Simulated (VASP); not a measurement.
Input of a VASP 6.6.1 run:

INCAR

```
SYSTEM = CdSb2O4
  PREC = Accurate
  ENCUT = 600
  EDIFF = 1E-7
  ISMEAR = 0
  SIGMA = 0.15
  LREAL = .FALSE.
  LASPH = .TRUE.
  NELM = 120
  ALGO = Normal
  ISIF = 3
  LWAVE = .FALSE.
  LCHARG = .FALSE.
  GGA = PE
  IBRION = 2
  NSW = 36
  EDIFFG = -0.08
  GGA_COMPAT = .FALSE.
  NELMIN = 4
```

KPOINTS

```
regular mesh
0
G
  3 3 3
  0 0 0
```

The input POSCAR:

```
CdSb2O4
1.0
    0.0000000000      4.1952130300      4.1952130300
    4.1952130300      0.0000000000      4.1952130300
    4.1952130300      4.1952130300      0.0000000000
Cd Sb O
1 2 4
Direct
    0.0000000000      0.0000000000      0.0000000000
    0.5000000000      0.5000000000      0.5000000000
    0.2500000000      0.2500000000      0.2500000000
    0.8721182500      0.8721182500      0.8721182500
    0.8721182500      0.8721182500      0.3836452400
    0.8721182500      0.3836452400      0.8721182500
    0.3836452400      0.8721182500      0.8721182500
```

Potentials or basis: VASP PAW PBE potentials, release 64 (Cd, Sb, O).

Run with:

```bash
$ cat potpaw_PBE.64/Cd/POTCAR potpaw_PBE.64/Sb/POTCAR potpaw_PBE.64/O/POTCAR > POTCAR
$ mpirun -np 1 vasp_std > vasp.out
```

Problem. What does it give for the band gap on the k mesh?

Solution. Zero (bands 23 and 24 overlap by 0.12 eV).

Problem. What does it give for the relaxed cell?

Solution. a = 5.495 Å, b = 5.495 Å, c = 5.495 Å, α = 60.00°, β = 60.00°, γ = 60.00°.

Problem. Predict the relaxed volume.

Solution. 16.76 Å³/atom.

Problem. What does it give for the space group after relaxing (to 0.1 Å)?

Solution. F-43m (No. 216).

Step by step:
```
step  energy change (eV)  largest force (eV/Å)  pressure (GPa)  volume (Å³)
   1              0.0000                3.9346            1.83       147.67
   2             -1.1974                0.2831           -8.62       152.87
   3             -1.1989                0.3716           -8.33       152.62
   4             -2.3487                0.4066           -5.75       131.19
   5             -2.7155                0.0857            0.33       116.25
   6             -2.7166                0.0116           -0.32       117.33
```

Caveat: the k points lie up to 0.47 Å⁻¹ apart in the final cell; the volume moved by over 15 % at a fixed basis, so the end points are rough; semilocal functionals underestimate gaps, and a narrow one can read as zero; spin-orbit coupling is left out, which moves the levels of the heavy elements.

The PBE cell relaxation behind this (7 atoms in its input) took 3.9 min of wall time on one MPI rank of Intel Xeon (Emerald Rapids). The host was shared with other jobs.
